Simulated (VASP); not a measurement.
# Bi (Im-3m) in VASP: relaxation of cell and atoms with PBEsol

Aim: the relaxation of cell and atoms of Bi with PBEsol.

All numbers are computed with VASP 6.6.1; they aren't measurements. Logs are shortened: lines on timing, memory, paths and dates and some standing lists are left out, and cuts for length are marked.

### Step 1. The cell of the first run

Symmetry: Im-3m, No. 229, cubic system. The conventional cell has a = 3.655 Å, b = 3.655 Å, c = 3.655 Å, α = 90.00°, β = 90.00°, γ = 90.00°. Bi (site symmetry m-3m) has 14 Bi at 3.17 to 3.66 Å within 4.2 Å.

This isn't the form of Bi at room conditions, which is rhombohedral.

### Step 2. Relaxation of cell and atoms, PBEsol, target pressure 20.2 GPa, at which the enthalpy is minimised

The input, INCAR:

```
SYSTEM = Bi
PREC = Accurate
ENCUT = 500
EDIFF = 1E-7
ISMEAR = 0
SIGMA = 0.1
LREAL = .False.
LASPH = .True.
NELM = 120
ALGO = Normal
ISIF = 3
LWAVE = .False.
LCHARG = .False.
GGA = PS
IBRION = 2
NSW = 100
EDIFFG = -0.002
PSTRESS = 202.0
GGA_COMPAT = .False.
NELMIN = 4
```

The input, KPOINTS:

```
regular mesh
0
Gamma
  16 16 16
  0 0 0
```

The input, POSCAR:

```
Bi
1.0
   -1.8276723453      1.8276723453      1.8276723453
    1.8276723453     -1.8276723453      1.8276723453
    1.8276723453      1.8276723453     -1.8276723453
Bi
1
Direct
    0.0000000000      0.0000000000      0.0000000000
```

Potentials or basis: VASP PAW PBE potentials, release 64 (Bi_d).

The run is started by

```console
$ cat potpaw_PBE.64/Bi_d/POTCAR > POTCAR
$ mpirun -np 1 vasp_std > vasp.out
```

OUTCAR:

```text
SYSTEM = Bi
   PREC = Accurate
   ENCUT = 500
   EDIFF = 1E-7
   ISMEAR = 0
   LREAL = .False.
   LASPH = .True.
   NELM = 120
   ISIF = 3
   GGA = PS
   IBRION = 2
   NSW = 100
   EDIFFG = -0.002
   PSTRESS = 202.0
   NELMIN = 4

 ion  position               nearest neighbor table
   1  0.000  0.000  0.000-

  LATTYP: Found a body centered cubic cell.
 ALAT       =     3.6553446906

  Lattice vectors:

 A1 = (  -1.8276723453,   1.8276723453,   1.8276723453)
 A2 = (   1.8276723453,  -1.8276723453,   1.8276723453)
 A3 = (   1.8276723453,   1.8276723453,  -1.8276723453)

Analysis of symmetry for initial positions (statically):
=====================================================================
 Subroutine PRICEL returns:
 Original cell was already a primitive cell.

 Routine SETGRP: Setting up the symmetry group for a
 body centered cubic supercell.

 Subroutine GETGRP returns: Found 48 space group operations
 (whereof 48 operations were pure point group operations)
 out of a pool of 48 trial point group operations.

The static configuration has the point symmetry O_h .

Analysis of symmetry for dynamics (positions and initial velocities):
=====================================================================
 Subroutine PRICEL returns:
 Original cell was already a primitive cell.

 Routine SETGRP: Setting up the symmetry group for a
 body centered cubic supercell.

 Subroutine GETGRP returns: Found 48 space group operations
 (whereof 48 operations were pure point group operations)
 out of a pool of 48 trial point group operations.

The dynamic configuration has the point symmetry O_h .

 Subroutine INISYM returns: Found 48 space group operations
 (whereof 48 operations are pure point group operations),
 and found     1 'primitive' translations

----------------------------------------------------------------------------------------

                                     Primitive cell

  volume of cell :      24.4205

  direct lattice vectors                    reciprocal lattice vectors
    -1.827672345  1.827672345  1.827672345     0.000000000  0.273572012  0.273572012
     1.827672345 -1.827672345  1.827672345     0.273572012  0.000000000  0.273572012
     1.827672345  1.827672345 -1.827672345     0.273572012  0.273572012  0.000000000

  length of vectors
     3.165621362  3.165621362  3.165621362     0.386889249  0.386889249  0.386889249

  position of ions in fractional coordinates (direct lattice)
     0.000000000  0.000000000  0.000000000

  ion indices of the primitive-cell ions
   primitive index   ion index
                 1           1

----------------------------------------------------------------------------------------

 KPOINTS: regular mesh

Automatic generation of k-mesh.
 Grid dimensions read from file:
 generate k-points for:   16   16   16

 Generating k-lattice:

  Cartesian coordinates                     Fractional coordinates (reciprocal lattice)
     0.000000000  0.017098251  0.017098251     0.062500000  0.000000000  0.000000000
     0.017098251  0.000000000  0.017098251     0.000000000  0.062500000  0.000000000
     0.017098251  0.017098251  0.000000000     0.000000000  0.000000000  0.062500000

  Length of vectors
     0.024180578  0.024180578  0.024180578

  Shift w.r.t. Gamma in fractional coordinates (k-lattice)
     0.000000000  0.000000000  0.000000000

 Subroutine IBZKPT returns following result:
 ===========================================

 Found    145 irreducible k-points:

 Following reciprocal coordinates:
            Coordinates               Weight
  0.000000  0.000000  0.000000      1.000000
  0.062500  0.000000  0.000000     12.000000
  0.125000  0.000000  0.000000     12.000000
  0.187500  0.000000  0.000000     12.000000
  0.250000  0.000000  0.000000     12.000000
  0.312500  0.000000  0.000000     12.000000
[... 16 lines left out ...]
  0.187500  0.187500  0.000000     24.000000
  0.250000  0.187500 -0.000000     48.000000
 [... further k-points ...]
   k-points           NKPTS =    145   k-points in BZ     NKDIM =    145   number of bands    NBANDS=     11
   number of dos      NEDOS =    301   number of ions     NIONS =      1
   total plane-waves  NPLWV =  13824
   dimension x,y,z NGX =    24 NGY =   24 NGZ =   24
   dimension x,y,z NGXF=    48 NGYF=   48 NGZF=   48
   ions per type =               1
   NGX,Y,Z   is equivalent  to a cutoff of  12.60, 12.60, 12.60 a.u.
   NGXF,Y,Z  is equivalent  to a cutoff of  25.21, 25.21, 25.21 a.u.
 SYSTEM =  Bi
   PREC   = accura    normal or accurate (medium, high low for compatibility)
   ISTART =      0    job   : 0-new  1-cont  2-samecut
   ICHARG =      2    charge: 1-file 2-atom 10-const
   ISPIN  =      1    spin polarized calculation?
   LNONCOLLINEAR =      F non collinear calculations
   LSORBIT =      F    spin-orbit coupling
   LASPH  =      T    aspherical Exc in radial PAW
   ENCUT  =  500.0 eV  36.75 Ry    6.06 a.u.   5.77  5.77  5.77*2*pi/ulx,y,z
   NELM   =    120;   NELMIN=  4; NELMDL= -5     # of ELM steps
   EDIFF  = 0.1E-06   stopping-criterion for ELM
   LREAL  =      F    real-space projection
   EDIFFG = -.2E-02   stopping-criterion for IOM
   NSW    =    100    number of steps for IOM
   IBRION =      2    ionic relax: 0-MD 1-quasi-New 2-CG
   NFREE  =      1    steps in history (QN), initial steepest desc. (CG)
   ISIF   =      3    stress and relaxation
   ISYM   =      2    0-nonsym 1-usesym 2-fastsym
   POTIM  = 0.5000    time-step for ionic-motion
   TEBEG  =    0.0;   TEEND  =   0.0 temperature during run
   PSTRESS=  202.0 pullay stress
   NELECT =      15.0000    total number of electrons
   NUPDOWN=      -1.0000    fix difference up-down
   EMIN   =  10.00;   EMAX   =-10.00  energy-range for DOS
   EFERMI =   0.00;   METHOD = LEGACY
   ISMEAR =     0;   SIGMA  =   0.10  broadening in eV -4-tet -1-fermi 0-gaus
   EFERMI_NEDOS =   21; number of points for ismear=-14 and -15
   IALGO  =     38    algorithm
   IMIX   =      4    mixing-type and parameters
     AMIX     =   0.40;   BMIX     =  1.00
     AMIX_MAG =   1.60;   BMIX_MAG =  1.00
  volume/ion in A,a.u.               =      24.42       164.80
  Fermi-wavevector in a.u.,A,eV,Ry     =   1.391619  2.629778 26.349077  1.936603
  Thomas-Fermi vector in A             =   2.515440
   LORBIT       =      0    0 simple, 1 ext, 2 COOP (PROOUT), +10 PAW based schemes
   GGA     = PS    functional components
   LHFCALC =     F    Hartree Fock is set to
   AEXX    =    0.0000 exact exchange contribution
   IVDW    =     0    specifies the selected vdW correction
   LEPSILON=     F    determine dielectric tensor
   LRPA    =     F    only Hartree local field effects (RPA)
 conjugate gradient relaxation of ions
 non-spin polarized calculation
 Gauss-broadening in eV      SIGMA  =   0.10
  energy-cutoff  :      500.00
  volume of cell :       24.42
 maximum number of plane-waves:       637
   NGX = 11   NGY = 11   NGZ = 11

--------------------------------------- Ionic step        1  -------------------------------------------

 number of electron      15.0000007 magnetization

 Free energy of the ion-electron system (eV)
  ---------------------------------------------------
  ext. energy  EPLUGINS =         0.00000000
  ---------------------------------------------------
  free energy    TOTEN  =        -3.93289290 eV

  energy without entropy =       -3.92974931  energy(sigma->0) =       -3.93132110

------------------------ aborting loop because EDIFF is reached ----------------------------------------

  FORCE on cell =-STRESS in cart. coord.  units (eV):
  Direction    XX          YY          ZZ          XY          YZ          ZX
  --------------------------------------------------------------------------------------
  -------------------------------------------------------------------------------------
  Total        3.0713221      3.0713221      3.0713221      0.0000000      0.0000000     -0.0000000
  in kB      201.5027319    201.5027319    201.5027319      0.0000000      0.0000000     -0.0000000
  external PRESSURE =      -0.4972681 kB  Pullay stress =     202.0000000 kB
[... 59 lines left out ...]
  enthalpy is  TOTEN    =        -0.8539854666 eV   P V=        3.0755253624

--------------------------------------- Ionic step        3  -------------------------------------------

 number of electron      15.0000007 magnetization

 Free energy of the ion-electron system (eV)
  ---------------------------------------------------
  ext. energy  EPLUGINS =         0.00000000
  ---------------------------------------------------
  free energy    TOTEN  =        -3.93188864 eV

  energy without entropy =       -3.92874036  energy(sigma->0) =       -3.93031450

 E-fermi :  11.0756     XC(G=0): -11.6501

 val. band max:       11.0693349524   @ k =   0.3125   0.1875   0.1250
 cond. band min:      11.0834129856   @ k =   0.3125   0.1250   0.0625
 fundamental gap:      0.0140780331
 Fermi energy:        11.0755698088

 k-point     1 :       0.0000    0.0000    0.0000
  band No.  band energies     occupation
      1     -12.1067      2.00000
      2     -12.1067      2.00000
      3     -12.1067      2.00000
      4     -11.8263      2.00000
      5     -11.8263      2.00000
      6      -4.3810      2.00000
      7      18.2637      0.00000
      8      18.2637      0.00000
      9      18.2637      0.00000
     10      21.5572      0.00000
     11      21.5572      0.00000
[... 309 lines left out ...]
 k-point    24 :       0.2500    0.1875   -0.0000
  band No.  band energies     occupation
      1     -12.1466      2.00000
      2     -12.0378      2.00000
      3     -11.8704      2.00000
      4     -11.8542      2.00000
      5     -11.7581      2.00000
      6      -1.0283      2.00000
      7       7.6793      2.00000
      8      10.8212      1.99968
      9      14.6873      0.00000
     10      20.3466      0.00000
     11      21.5066      0.00000

 [... further k-points ...]

------------------------ aborting loop because EDIFF is reached ----------------------------------------

  FORCE on cell =-STRESS in cart. coord.  units (eV):
  Direction    XX          YY          ZZ          XY          YZ          ZX
  --------------------------------------------------------------------------------------
  -------------------------------------------------------------------------------------
  Total        3.0785589      3.0785589      3.0785589     -0.0000000     -0.0000000      0.0000000
  in kB      202.0434893    202.0434893    202.0434893     -0.0000000     -0.0000000      0.0000000
  external PRESSURE =       0.0434893 kB  Pullay stress =     202.0000000 kB
[... 16 lines left out ...]
  FREE ENERGIE OF THE ION-ELECTRON SYSTEM (eV)
  ---------------------------------------------------
  free  energy   TOTEN  =        -3.9318886400 eV

  energy  without entropy=       -3.9287403566  energy(sigma->0) =       -3.93031450

  enthalpy is  TOTEN    =        -0.8539923821 eV   P V=        3.0778962579

 reached required accuracy - stopping structural energy minimisation
```

It took 36 s on 1 thread of Intel Xeon 8481C, shared host; peak memory 0.17 GiB.

What came out:

* Free energy: -3.9319 eV
* Relaxed volume: 24.41 Å³/atom
* Relaxed cell: a = 3.165 Å, b = 3.165 Å, c = 3.165 Å, α = 109.47°, β = 109.47°, γ = 109.47°
* Space group after relaxing (to 0.1 Å): Im-3m (No. 229)
* Energy change on relaxing (the run minimises the enthalpy): +1.0 meV/atom
* Ionic steps: 3
* Pressure after relaxing: 20.2 GPa
* Band gap on the k mesh: zero (an odd number of electrons rules out a gap without spin polarisation)

Step by step:
```csv
step,energy change (eV),largest force (eV/Å),pressure (GPa),volume (Å³)
1,0.0000,0.0000,20.15,24.42
2,0.0034,0.0000,20.32,24.39
3,0.0010,0.0000,20.20,24.41
```

Final structure:
```
Bi
1.0
    -1.82747    1.82747    1.82747
     1.82747   -1.82747    1.82747
     1.82747    1.82747   -1.82747
Bi
1
Cartesian
  0.0000 0.0000 0.0000
```

Caveat: the cell is relaxed towards a set pressure, so the run minimises the enthalpy, not the energy; the PAW data sets were made with another functional, which shifts forces and pressure a little; spin-orbit coupling is left out, which moves the levels of the heavy elements.
